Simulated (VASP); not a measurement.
Crystal: SnTe.

```xyz
2
Lattice="0.0000 3.1600 3.1600 3.1600 0.0000 3.1600 3.1600 3.1600 0.0000" Properties=species:S:1:pos:R:3 pbc="T T T"
Sn    0.0000    0.0000    0.0000
Te    3.1600    3.1600    3.1600
```

| Item | Value |
| --- | --- |
| Program | VASP 6.6.1 |
| Task | relaxation of cell and atoms |
| Functional | PBE |
| Potentials or basis | VASP PAW PBE potentials, release 64 (Sn_d, Te) |
| Cutoff | 500 eV |
| k mesh | 8 × 8 × 8 |
| Occupations | gaussian, width 0.01 eV |
| Spin | no spin polarisation |

At the start: pressure 1.8 GPa; volume 31.55 Å³/atom.

Where does the relaxation end?

Over 5 steps the energy falls by 7.6 meV/atom and the volume is 32.95 Å³/atom (+4.4 %); space group Fm-3m (No. 225, to 0.1 Å) before and after.

Step by step:
```tsv
step	energy change (eV)	largest force (eV/Å)	pressure (GPa)	volume (Å³)
1	0.0000	0.0000	1.84	63.11
2	-0.0147	0.0000	-0.34	66.47
3	-0.0153	0.0000	0.02	65.88
4	-0.0153	0.0000	-0.01	65.93
5	-0.0153	0.0000	0.00	65.90
```

Final structure:
```
Sn Te
1.0
     0.00000    3.20599    3.20599
     3.20599    0.00000    3.20599
     3.20599    3.20599    0.00000
Sn Te
1 1
Direct
  0.00000 0.00000 0.00000
  0.50000 0.50000 0.50000
```

Run time: the PBE cell relaxation behind this (2 atoms in its input) needed 1.8 min on one MPI rank of Intel Xeon 8481C. Command: `mpirun -np 1 vasp_std > vasp.out`. The host was shared, so the time is rough.
